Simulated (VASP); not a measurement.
# Ga3Se (P4/mmm) in VASP: notebook

Runs on Ga3Se. Level: PBE+D3(BJ). Tasks: single point.

Everything below comes from runs of VASP 6.6.1. Logs are shortened: lines on timing, memory, paths and dates and some standing lists are left out, and cuts for length are marked.

## Step 1: The cell of the first run

Symmetry: P4/mmm, No. 123, tetragonal system. Conventional cell: a = 4.194 Å, b = 4.194 Å, c = 4.388 Å, α = 90.00°, β = 90.00°, γ = 90.00°. Ga (site symmetry mmm) has 8 Ga at 2.97 to 3.04 Å and 4 Se at 3.04 Å within 3.9 Å. Within 3.9 Å of Ga (site symmetry 4/mmm) lie 4 Se at 2.97 Å and 8 Ga at 3.04 Å. Within 3.9 Å of Se (site symmetry 4/mmm) lie 12 Ga at 2.97 to 3.04 Å.

## Step 2: Single point, PBE+D3(BJ) (strain -0.030 along x and y, +0.015 along z)

Contents of INCAR:

```
SYSTEM = Ga3Se
PREC = Accurate
ENCUT = 520
EDIFF = 1E-6
ISMEAR = 0
SIGMA = 0.15
LREAL = .False.
LASPH = .True.
NELM = 100
ALGO = Normal
ISIF = 2
LWAVE = .False.
LCHARG = .True.
GGA = PE
IVDW = 12
LELF = .True.
LVHAR = .True.
NBANDS = 30
```

Contents of KPOINTS:

```
regular mesh
0
Gamma
  12 12 12
  0 0 0
```

Contents of POSCAR:

```
Ga3Se
1.0
    4.1939020062      0.0000000000      0.0000000000
    0.0000000000      4.1939020062      0.0000000000
    0.0000000000      0.0000000000      4.3884644704
Ga Se
3 1
Direct
    0.0000000000      0.5000000000      0.5000000000
    0.5000000000      0.0000000000      0.5000000000
    0.5000000000      0.5000000000      0.0000000000
    0.0000000000      0.0000000000      0.0000000000
```

Potentials or basis: VASP PAW PBE potentials, release 64 (Ga_d, Se).

Launch:

```
$ cat potpaw_PBE.64/Ga_d/POTCAR potpaw_PBE.64/Se/POTCAR > POTCAR
$ mpirun -np 1 vasp_std > vasp.out
```

OUTCAR:

```text
SYSTEM = Ga3Se
   PREC = Accurate
   ENCUT = 520
   EDIFF = 1E-6
   ISMEAR = 0
   LREAL = .False.
   LASPH = .True.
   NELM = 100
   ISIF = 2
   GGA = PE
   IVDW = 12
 IVDW          = 12

 ion  position               nearest neighbor table
   1  0.000  0.500  0.500-
   2  0.500  0.000  0.500-
   3  0.500  0.500  0.000-
   4  0.000  0.000  0.000-

  LATTYP: Found a simple tetragonal cell.
 ALAT       =     4.1939020062
 C/A-ratio  =     1.0463917526

  Lattice vectors:

 A1 = (   4.1939020062,   0.0000000000,   0.0000000000)
 A2 = (   0.0000000000,   4.1939020062,   0.0000000000)
 A3 = (   0.0000000000,   0.0000000000,   4.3884644704)

Analysis of symmetry for initial positions (statically):
=====================================================================
 Subroutine PRICEL returns:
 Original cell was already a primitive cell.

 Routine SETGRP: Setting up the symmetry group for a
 simple tetragonal supercell.

 Subroutine GETGRP returns: Found 16 space group operations
 (whereof 16 operations were pure point group operations)
 out of a pool of 16 trial point group operations.

The static configuration has the point symmetry D_4h.

Analysis of symmetry for dynamics (positions and initial velocities):
=====================================================================
 Subroutine PRICEL returns:
 Original cell was already a primitive cell.

 Routine SETGRP: Setting up the symmetry group for a
 simple tetragonal supercell.

 Subroutine GETGRP returns: Found 16 space group operations
 (whereof 16 operations were pure point group operations)
 out of a pool of 16 trial point group operations.

The dynamic configuration has the point symmetry D_4h.

 Subroutine INISYM returns: Found 16 space group operations
 (whereof 16 operations are pure point group operations),
 and found     1 'primitive' translations

----------------------------------------------------------------------------------------

                                     Primitive cell

  volume of cell :      77.1879

  direct lattice vectors                    reciprocal lattice vectors
     4.193902006  0.000000000  0.000000000     0.238441432  0.000000000  0.000000000
     0.000000000  4.193902006  0.000000000     0.000000000  0.238441432  0.000000000
     0.000000000  0.000000000  4.388464470     0.000000000  0.000000000  0.227870137

  length of vectors
     4.193902006  4.193902006  4.388464470     0.238441432  0.238441432  0.227870137

  position of ions in fractional coordinates (direct lattice)
     0.000000000  0.500000000  0.500000000
     0.500000000  0.000000000  0.500000000
     0.500000000  0.500000000  0.000000000
     0.000000000  0.000000000  0.000000000

  ion indices of the primitive-cell ions
   primitive index   ion index
                 1           1
                 2           2
                 3           3
                 4           4

----------------------------------------------------------------------------------------

 KPOINTS: regular mesh

Automatic generation of k-mesh.
 Grid dimensions read from file:
 generate k-points for:   12   12   12

 Generating k-lattice:

  Cartesian coordinates                     Fractional coordinates (reciprocal lattice)
     0.019870119  0.000000000  0.000000000     0.083333333  0.000000000  0.000000000
     0.000000000  0.019870119  0.000000000     0.000000000  0.083333333  0.000000000
     0.000000000  0.000000000  0.018989178     0.000000000  0.000000000  0.083333333

  Length of vectors
     0.019870119  0.019870119  0.018989178

  Shift w.r.t. Gamma in fractional coordinates (k-lattice)
     0.000000000  0.000000000  0.000000000

 Subroutine IBZKPT returns following result:
 ===========================================

 Found    196 irreducible k-points:

 Following reciprocal coordinates:
            Coordinates               Weight
  0.000000  0.000000  0.000000      1.000000
  0.083333  0.000000  0.000000      4.000000
  0.166667  0.000000  0.000000      4.000000
  0.250000  0.000000  0.000000      4.000000
  0.333333  0.000000  0.000000      4.000000
  0.416667  0.000000  0.000000      4.000000
[... 16 lines left out ...]
  0.333333  0.333333  0.000000      4.000000
  0.416667  0.333333  0.000000      8.000000
 [... further k-points ...]
   k-points           NKPTS =    196   k-points in BZ     NKDIM =    196   number of bands    NBANDS=     30
   number of dos      NEDOS =    301   number of ions     NIONS =      4
   total plane-waves  NPLWV =  36864
   dimension x,y,z NGX =    32 NGY =   32 NGZ =   36
   dimension x,y,z NGXF=    64 NGYF=   64 NGZF=   72
   ions per type =               3   1
   NGX,Y,Z   is equivalent  to a cutoff of  12.68, 12.68, 13.64 a.u.
   NGXF,Y,Z  is equivalent  to a cutoff of  25.37, 25.37, 27.28 a.u.
 SYSTEM =  Ga3Se
   PREC   = accura    normal or accurate (medium, high low for compatibility)
   ISTART =      0    job   : 0-new  1-cont  2-samecut
   ICHARG =      2    charge: 1-file 2-atom 10-const
   ISPIN  =      1    spin polarized calculation?
   LNONCOLLINEAR =      F non collinear calculations
   LSORBIT =      F    spin-orbit coupling
   LASPH  =      T    aspherical Exc in radial PAW
   ENCUT  =  520.0 eV  38.22 Ry    6.18 a.u.   7.80  7.80  8.16*2*pi/ulx,y,z
   NELM   =    100;   NELMIN=  2; NELMDL= -5     # of ELM steps
   EDIFF  = 0.1E-05   stopping-criterion for ELM
   LREAL  =      F    real-space projection
   EDIFFG = 0.1E-04   stopping-criterion for IOM
   NSW    =      0    number of steps for IOM
   IBRION =     -1    ionic relax: 0-MD 1-quasi-New 2-CG
   NFREE  =      0    steps in history (QN), initial steepest desc. (CG)
   ISIF   =      2    stress and relaxation
   ISYM   =      2    0-nonsym 1-usesym 2-fastsym
   POTIM  = 0.5000    time-step for ionic-motion
   TEBEG  =    0.0;   TEEND  =   0.0 temperature during run
   PSTRESS=    0.0 pullay stress
   NELECT =      45.0000    total number of electrons
   NUPDOWN=      -1.0000    fix difference up-down
   EMIN   =  10.00;   EMAX   =-10.00  energy-range for DOS
   EFERMI =   0.00;   METHOD = LEGACY
   ISMEAR =     0;   SIGMA  =   0.15  broadening in eV -4-tet -1-fermi 0-gaus
   EFERMI_NEDOS =   21; number of points for ismear=-14 and -15
   IALGO  =     38    algorithm
   IMIX   =      4    mixing-type and parameters
     AMIX     =   0.40;   BMIX     =  1.00
     AMIX_MAG =   1.60;   BMIX_MAG =  1.00
  volume/ion in A,a.u.               =      19.30       130.22
  Fermi-wavevector in a.u.,A,eV,Ry     =   1.367611  2.584410 25.447795  1.870360
  Thomas-Fermi vector in A             =   2.493648
   LORBIT       =      0    0 simple, 1 ext, 2 COOP (PROOUT), +10 PAW based schemes
   GGA     = PE    functional components
   LHFCALC =     F    Hartree Fock is set to
   AEXX    =    0.0000 exact exchange contribution
   IVDW    =    12    specifies the selected vdW correction
   LEPSILON=     F    determine dielectric tensor
   LRPA    =     F    only Hartree local field effects (RPA)
 non-spin polarized calculation
 Gauss-broadening in eV      SIGMA  =   0.15
  energy-cutoff  :      520.00
  volume of cell :       77.19
 maximum number of plane-waves:      2094
 NGX is ok and might be reduce to    32

 number of electron      44.9999968 magnetization

 Free energy of the ion-electron system (eV)
  ---------------------------------------------------
  ext. energy  EPLUGINS =         0.00000000
  ---------------------------------------------------
  free energy    TOTEN  =       -12.29822019 eV

  energy without entropy =      -12.28158694  energy(sigma->0) =      -12.28990356

 E-fermi :   5.7754     XC(G=0): -10.8522

 val. band max:        5.7680483129   @ k =   0.5000   0.0000   0.1667
 cond. band min:       5.7805711599   @ k =   0.4167   0.0000   0.0833
 fundamental gap:      0.0125228470
 Fermi energy:         5.7753743504

 k-point     1 :       0.0000    0.0000    0.0000
  band No.  band energies     occupation
      1      -9.4132      2.00000
      2      -9.3502      2.00000
      3      -9.3233      2.00000
      4      -9.3233      2.00000
      5      -9.2825      2.00000
      6      -9.2504      2.00000
[... 22 lines left out ...]
     29      12.0686      0.00000
     30      12.9160      0.00000

 k-point     2 :       0.0833    0.0000    0.0000
  band No.  band energies     occupation
      1      -9.4044      2.00000
      2      -9.3450      2.00000
      3      -9.3218      2.00000
      4      -9.3191      2.00000
      5      -9.2792      2.00000
      6      -9.2490      2.00000
[... 22 lines left out ...]
     29      12.3245      0.00000
     30      12.9648      0.00000

 k-point     3 :       0.1667    0.0000    0.0000
  band No.  band energies     occupation
      1      -9.3800      2.00000
      2      -9.3299      2.00000
      3      -9.3177      2.00000
      4      -9.3069      2.00000
      5      -9.2705      2.00000
      6      -9.2448      2.00000
[... 22 lines left out ...]
     29      12.8072      0.00000
     30      13.1109      0.00000

 k-point     4 :       0.2500    0.0000    0.0000
  band No.  band energies     occupation
      1      -9.3443      2.00000
      2      -9.3117      2.00000
      3      -9.3055      2.00000
      4      -9.2875      2.00000
      5      -9.2594      2.00000
      6      -9.2365      2.00000
[... 22 lines left out ...]
     29      13.2806      0.00000
     30      13.3497      0.00000

 k-point     5 :       0.3333    0.0000    0.0000
  band No.  band energies     occupation
      1      -9.3052      2.00000
      2      -9.3034      2.00000
      3      -9.2736      2.00000
      4      -9.2627      2.00000
      5      -9.2496      2.00000
      6      -9.2229      2.00000
[... 22 lines left out ...]
     29      13.0948      0.00000
     30      13.1065      0.00000
[... 526 lines left out ...]
     29      10.2854      0.00000
     30      11.8482      0.00000

 k-point    22 :       0.5000    0.2500    0.0000
  band No.  band energies     occupation
      1      -9.2704      2.00000
      2      -9.2689      2.00000
      3      -9.2619      2.00000
      4      -9.2444      2.00000
      5      -9.2252      2.00000
      6      -9.1909      2.00000
[... 22 lines left out ...]
     29      10.0857      0.00000
     30      13.1397      0.00000

 k-point    23 :       0.3333    0.3333    0.0000
  band No.  band energies     occupation
      1      -9.3002      2.00000
      2      -9.2749      2.00000
      3      -9.2456      2.00000
      4      -9.2388      2.00000
      5      -9.2284      2.00000
      6      -9.2167      2.00000
[... 22 lines left out ...]
     29      10.9294      0.00000
     30      11.5559      0.00000

 k-point    24 :       0.4167    0.3333    0.0000
  band No.  band energies     occupation
      1      -9.2902      2.00000
      2      -9.2642      2.00000
      3      -9.2553      2.00000
      4      -9.2454      2.00000
      5      -9.2408      2.00000
      6      -9.1904      2.00000
[... 22 lines left out ...]
     29      11.1382      0.00000
     30      12.5554      0.00000

 [... further k-points ...]

------------------------ aborting loop because EDIFF is reached ----------------------------------------

 Edisp (eV)   -1.32580

 E8    (eV) :    -0.5964

  FORCE on cell =-STRESS in cart. coord.  units (eV):
  Direction    XX          YY          ZZ          XY          YZ          ZX
  --------------------------------------------------------------------------------------
  -------------------------------------------------------------------------------------
  Total       1.22763     1.22763     1.07396     0.00000     0.00000     0.00000
  in kB      25.48176    25.48176    22.29203     0.00000     0.00000     0.00000
  external pressure =       24.42 kB  Pullay stress =        0.00 kB

 VOLUME and BASIS-vectors are now :
 -----------------------------------------------------------------------------
  energy-cutoff  :      520.00
  volume of cell :       77.19
      direct lattice vectors                 reciprocal lattice vectors
     4.193902006  0.000000000  0.000000000     0.238441432  0.000000000  0.000000000
     0.000000000  4.193902006  0.000000000     0.000000000  0.238441432  0.000000000
     0.000000000  0.000000000  4.388464470     0.000000000  0.000000000  0.227870137

 POSITION                                       TOTAL-FORCE (eV/Angst)
 -----------------------------------------------------------------------------------
      0.00000      2.09695      2.19423         0.000000      0.000000      0.000000
      2.09695      0.00000      2.19423         0.000000      0.000000      0.000000
      2.09695      2.09695      0.00000         0.000000      0.000000      0.000000
      0.00000      0.00000      0.00000         0.000000      0.000000      0.000000
 -----------------------------------------------------------------------------------
    total drift:                                0.000000     -0.000000     -0.000000

  FREE ENERGIE OF THE ION-ELECTRON SYSTEM (eV)
  ---------------------------------------------------
  free  energy   TOTEN  =       -13.6240239858 eV

  energy  without entropy=      -13.6073907383  energy(sigma->0) =      -13.61570736
```

Run time: 1.9 min. Hardware: 1 thread of Intel Xeon 6975P-C (Granite Rapids), shared host; peak memory 0.47 GiB.

Results:

| Item | Value |
| --- | --- |
| Free energy | -13.6240 eV |
| Pressure | 2.4 GPa |
| Band gap on the k mesh | zero (an odd number of electrons rules out a gap without spin polarisation) |
| Dispersion energy per atom | -0.331 eV |

Levels at points of the mesh, in eV from the Fermi level:
```csv
k point,band 18,band 19,band 20,band 21,band 22,band 23,band 24,band 25,band 26,band 27
"(0.00, 0.00, 0.00)",-4.56,-4.17,-4.17,-2.97,-2.39,1.68,1.74,1.74,4.65,4.81
"(0.50, 0.00, 0.00)",-5.38,-3.39,-3.05,-2.06,-1.03,-0.78,-0.24,0.85,4.36,4.50
"(0.50, 0.50, 0.00)",-7.34,-6.75,-2.59,-1.24,-0.86,-0.86,1.17,1.34,1.34,1.69
"(0.00, 0.00, 0.50)",-5.21,-3.22,-3.22,-1.55,-1.07,-0.45,-0.45,1.12,4.22,4.86
"(0.50, 0.00, 0.50)",-7.47,-6.93,-2.42,-0.76,-0.40,-0.26,1.66,1.71,1.91,2.03
"(0.50, 0.50, 0.50)",-5.65,-5.54,-5.22,-5.21,-5.21,-4.00,4.01,4.72,4.72,8.96
```

Caveat: the cell differs from its parent crystal (strain -0.030 along x and y, +0.015 along z).

## Step 3: Single point, PBE+D3(BJ) (strain +0.015 along x and y, -0.030 along z)

Changes to INCAR since step 2:

```diff
@@ -3,3 +3,3 @@
 ENCUT = 520
-EDIFF = 1E-6
+EDIFF = 1E-7
 ISMEAR = 0
@@ -8,3 +8,3 @@
 LASPH = .True.
-NELM = 100
+NELM = 80
 ALGO = Normal
```

KPOINTS is that of step 2.

Contents of POSCAR:

```
Ga3Se
1.0
    4.3884644704      0.0000000000      0.0000000000
    0.0000000000      4.3884644704      0.0000000000
    0.0000000000      0.0000000000      4.1939020062
Ga Se
3 1
Direct
    0.0000000000      0.5000000000      0.5000000000
    0.5000000000      0.0000000000      0.5000000000
    0.5000000000      0.5000000000      0.0000000000
    0.0000000000      0.0000000000      0.0000000000
```

Potentials or basis: VASP PAW PBE potentials, release 64 (Ga_d, Se).

Launch:

```
$ cat potpaw_PBE.64/Ga_d/POTCAR potpaw_PBE.64/Se/POTCAR > POTCAR
$ mpirun -np 1 vasp_std > vasp.out
```

OUTCAR:

```text
SYSTEM = Ga3Se
   PREC = Accurate
   ENCUT = 520
   EDIFF = 1E-7
   ISMEAR = 0
   LREAL = .False.
   LASPH = .True.
   NELM = 80
   ISIF = 2
   GGA = PE
   IVDW = 12
 IVDW          = 12

 ion  position               nearest neighbor table
   1  0.000  0.500  0.500-
   2  0.500  0.000  0.500-
   3  0.500  0.500  0.000-
   4  0.000  0.000  0.000-

  LATTYP: Found a simple tetragonal cell.
 ALAT       =     4.3884644704
 C/A-ratio  =     0.9556650246

  Lattice vectors:

[... 987 lines left out ...]

 E8    (eV) :    -0.5691

  FORCE on cell =-STRESS in cart. coord.  units (eV):
  Direction    XX          YY          ZZ          XY          YZ          ZX
  --------------------------------------------------------------------------------------
  -------------------------------------------------------------------------------------
  Total       0.05693     0.05693     0.13497     0.00000    -0.00000     0.00000
  in kB       1.12935     1.12935     2.67734     0.00000    -0.00000     0.00000
  external pressure =        1.65 kB  Pullay stress =        0.00 kB

 VOLUME and BASIS-vectors are now :
 -----------------------------------------------------------------------------
  energy-cutoff  :      520.00
  volume of cell :       80.77
      direct lattice vectors                 reciprocal lattice vectors
     4.388464470  0.000000000  0.000000000     0.227870137  0.000000000  0.000000000
     0.000000000  4.388464470  0.000000000     0.000000000  0.227870137  0.000000000
     0.000000000  0.000000000  4.193902006     0.000000000  0.000000000  0.238441432

 POSITION                                       TOTAL-FORCE (eV/Angst)
 -----------------------------------------------------------------------------------
      0.00000      2.19423      2.09695         0.000000      0.000000      0.000000
      2.19423      0.00000      2.09695         0.000000      0.000000      0.000000
      2.19423      2.19423      0.00000         0.000000      0.000000      0.000000
      0.00000      0.00000      0.00000         0.000000      0.000000      0.000000
 -----------------------------------------------------------------------------------
    total drift:                                0.000000      0.000000      0.000000

  FREE ENERGIE OF THE ION-ELECTRON SYSTEM (eV)
  ---------------------------------------------------
  free  energy   TOTEN  =       -13.6538770388 eV

  energy  without entropy=      -13.6392316481  energy(sigma->0) =      -13.64655434
```

Run time: 10 min. Hardware: 1 thread of Intel Xeon Platinum 8259CL at 2.50GHz (Skylake/Cascade Lake), shared host; peak memory 0.49 GiB.

What came out:

* Free energy: -13.6539 eV
* Pressure: 0.2 GPa
* Band gap on the k mesh: zero (an odd number of electrons rules out a gap without spin polarisation)
* Dispersion energy per atom: -0.316 eV

Stress tensor (GPa, compression positive):
```
0.11 0.00 0.00
0.00 0.11 0.00
0.00 0.00 0.27
```

Caveat: the cell differs from its parent crystal (strain +0.015 along x and y, -0.030 along z).

[end of part 1 of 2]
